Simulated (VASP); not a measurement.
Input of a VASP 6.6.1 run:

File INCAR:

```
PREC = Accurate ; ENCUT = 400
EDIFF = 1E-6 ; ISMEAR = 0
SIGMA = 0.05 ; LREAL = F
LASPH = T ; NELM = 200
ALGO = Normal ; ISIF = 2
LWAVE = F ; LCHARG = T
ISPIN = 2 ; MAGMOM = 1 0 0
LORBIT = 11 ; LMAXMIX = 4
LDIPOL = T ; IDIPOL = 3
DIPOL = 0.5 0.5 0.500 ; GGA = PE
IVDW = 12 ; LELF = T
LVHAR = T ; LVACPOTAV = T
NBANDS = 23 ; GGA_COMPAT = F
NELMDL = -8
```

KPOINTS

```
regular mesh
0
Gamma
  12 12 1
```

POSCAR

```
TiS2
1.0
    3.3066165974      0.0000000000      0.0000000000
   -1.6533082987      2.8636139739      0.0000000000
    0.0000000000      0.0000000000     20.2052218519
Ti S
1 2
Direct
    0.0000000000      0.0000000000      0.5000000018
    0.3333333333      0.6666666667      0.5748314411
    0.3333333333      0.6666666667      0.4251685571
```

Potentials or basis: VASP PAW PBE potentials, release 64 (Ti_sv, S).

Launch:

```bash
$ cat potpaw_PBE.64/Ti_sv/POTCAR potpaw_PBE.64/S/POTCAR > POTCAR
$ mpirun -np 1 vasp_std > vasp.out
```

**Question.** Predict the net moment.

**Answer.** 0.00 μB per cell.

**Question.** What does it give for the dispersion energy per atom?

**Answer.** -0.283 eV.

Forces on the atoms (eV/Å):
```
Ti   0.000  0.000  0.000
S    0.000  0.000 -0.011
S    0.000  0.000  0.011
```

Time and hardware: the PBE+D3(BJ) single point behind this (3 atoms in its input) took 4.5 min of wall time on one MPI rank of Intel Xeon 8259CL. The host was shared with other jobs.
